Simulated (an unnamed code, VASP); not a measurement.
# Zr2Pb3C3 in VASP and in the unnamed code

```
CELL_PARAMETERS angstrom
-2.72870 2.72870 5.84612
2.72870 -2.72870 5.84612
2.72870 2.72870 -5.84612
ATOMIC_POSITIONS crystal
Zr 0.50000 0.00000 0.50000
Zr 0.00000 0.50000 0.50000
Pb 0.75000 0.25000 0.50000
Pb 0.25000 0.75000 0.50000
Pb 0.00000 0.00000 0.00000
C 0.61572 0.61572 0.00000
C 0.38428 0.38428 0.00000
C 0.50000 0.50000 0.00000
```

Alike in both runs: functional PBE; k mesh 4 × 4 × 4; occupations gaussian, width 0.2 eV; no spin polarisation.

The unnamed code relaxed the structure, and its values are those at the end. VASP's run is a single point on that final structure, the one shown.

|  | VASP | unnamed code |
| --- | --- | --- |
| version | VASP 6.6.1 | unnamed code |
| potentials or method | VASP PAW PBE potentials, release 64 (Zr_sv, Pb_d, C) | scalar-relativistic, plane waves, PAW |
| plane-wave cutoff (eV) | 600 | 420 |
| valence electrons in the cell | 78 | 78 |

|  | VASP | unnamed code | unnamed code less VASP |
| --- | --- | --- | --- |
| gap on the k mesh at the Fermi level (eV) | none | none | - |
| pressure (GPa) | 0.2 | 0.2 | 0.00 |
| rms of the force components (eV/Å) | 0.001 | 0.016 | +0.0156 |

A gap of «none» marks a metal or a gap that the smearing closes.

The k mesh is coarse, so the values compare programs but aren't converged. Spin-orbit coupling is off throughout.

How long it took:

|  | VASP | unnamed code |
| --- | --- | --- |
| wall time | not given | 70 s |
| run on | 1 core | 1 thread |
| processor | Intel Xeon 8259CL | Intel Xeon Platinum 8488C (Sapphire Rapids) |
| launch command | `mpirun -np 1 vasp_std > vasp.out` | `dft run input.yaml --threads 1 --pin off --max-ram 2560MiB --backend cpu --events-out ev --progress --plain --runs-dir out` |

Each run was timed once on a host shared with other jobs, which can slow it. The unnamed code's time covers its whole relaxation, of 8 steps. The unnamed code was a development build. These times show the scale of the cost.
